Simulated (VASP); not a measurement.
A run of VASP 6.6.1 is set up as follows.

File POSCAR:

```
LiCl
1.0
    0.0000000000      2.5560369887      2.5560369887
    2.5560369887      0.0000000000      2.5560369887
    2.5560369887      2.5560369887      0.0000000000
Li Cl
1 1
Direct
    0.0000000000      0.0000000000      0.0000000000
    0.5000000000      0.5000000000      0.5000000000
```

Contents of INCAR.step1:

```
SYSTEM = LiCl
ALGO = Normal ; EDIFF = 1E-8
ENCUT = 500 ; GGA = PE
ISMEAR = 0 ; LASPH = .True.
LCHARG = .False. ; LREAL = .False.
LWAVE = .True. ; NELM = 80
PREC = Accurate ; SIGMA = 0.01
```

Contents of INCAR.step2:

```
SYSTEM = LiCl
ALGO = Exact ; EDIFF = 1E-8
ENCUT = 500 ; GGA = PE
ISMEAR = 0 ; ISTART = 1
LASPH = .True. ; LCHARG = .False.
LOPTICS = .True. ; LREAL = .False.
LWAVE = .True. ; NBANDS = 143
NELM = 1 ; PREC = Accurate
SIGMA = 0.01
```

INCAR.step3

```
SYSTEM = LiCl
ALGO = EVGW0 ; EDIFF = 1E-8
ENCUT = 500 ; ENCUTGW = 150.0
GGA = PE ; ISMEAR = 0
ISTART = 1 ; LASPH = .True.
LCHARG = .False. ; LREAL = .False.
LWAVE = .False. ; NBANDS = 143
NBANDSGW = 12 ; NELMGW = 1
NOMEGA = 48 ; PREC = Accurate
PRECFOCK = Fast ; SIGMA = 0.01
```

Contents of KPOINTS:

```
k-points
0
Gamma
  6 6 6
  0 0 0
```

Potentials or basis: VASP PAW PBE potentials, release 64 (Li_GW, Cl_GW).

The run is started by

```sh
$ cat potpaw_PBE.64/Li_GW/POTCAR potpaw_PBE.64/Cl_GW/POTCAR > POTCAR
$ cp INCAR.step1 INCAR
$ mpirun -np 1 vasp_std > vasp.out
$ cp INCAR.step2 INCAR
$ mpirun -np 1 vasp_std > vasp.out
$ cp INCAR.step3 INCAR
$ mpirun -np 1 vasp_std > vasp.out
```

Question: Predict the quasiparticle gap.

Answer: 8.94 eV.

Question: Predict the least direct quasiparticle gap.

Answer: 8.94 eV.

Question: What does it give for the band gap on the k mesh, mean-field level?

Answer: 6.38 eV, direct.

Caveat: bands, screening cutoff and mesh are small and nothing is extrapolated, so the quasiparticle values aren't converged. A k mesh can miss the band edges.

The VASP run behind this (2 atoms in its input) took 6.3 min on one MPI rank of Intel Xeon Platinum 8559C (Emerald Rapids). The host was shared with other jobs, which can slow a run.
